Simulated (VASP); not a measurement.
## Cs: electric field gradients with PBE

Cs:

```
Cs
1.0
    -2.93182    3.02250    3.02250
     3.02250   -2.93182    3.02250
     3.02250    3.02250   -2.93182
Cs
1
Cartesian
  0.0000 0.0000 0.0000
```

This cell differs from its parent crystal: equal xy, yz and zx shear strains of +3 %.

```
Program                : VASP 6.6.1
Task                   : electric field gradients
Functional             : PBE
Potentials or basis    : VASP PAW PBE potentials, release 64 (Cs_sv)
Cutoff                 : 520 eV
k mesh                 : 9 × 9 × 9
Occupations            : fermi-dirac, width 0.05 eV
Spin                   : no spin polarisation
Dipole correction      : no
Further INCAR settings : ALGO = Normal; EDIFF = 1e-08; NBANDS = 10
```

* Pressure: 0.1 GPa
* Band gap on the k mesh: zero (an odd number of electrons rules out a gap without spin polarisation)
* Largest electric field gradient by atom: Cs -2.7 V/Å²

Stress tensor (GPa, compression positive):
```
 0.12 -0.05 -0.05
-0.05  0.12 -0.05
-0.05 -0.05  0.12
```

Levels at points of the mesh, in eV from the Fermi level:
| k point | band 1 | band 2 | band 3 | band 4 | band 5 | band 6 | band 7 | band 8 |
| --- | --- | --- | --- | --- | --- | --- | --- | --- |
| (0.00, 0.00, 0.00) | -23.84 | -10.58 | -10.57 | -10.57 | -1.72 | 2.43 | 2.43 | 2.65 |

Electric field gradients, principal values (V/Å²):
```
atom  least  middle  greatest (by size)
1 Cs  1.356   1.356              -2.712
```

Wall time 31 s on 1 thread of Intel(R) Xeon(R) 6975P-C (Granite Rapids) (shared host), peak memory 0.27 GiB.

Caveat: the cell differs from its parent crystal (equal xy, yz and zx shear strains of +3 %); without QUAD_EFG the Cq values of the log hold for a quadrupole moment of 1 mb, not for the nuclei; spin-orbit coupling is left out, which moves the levels of the heavy elements.
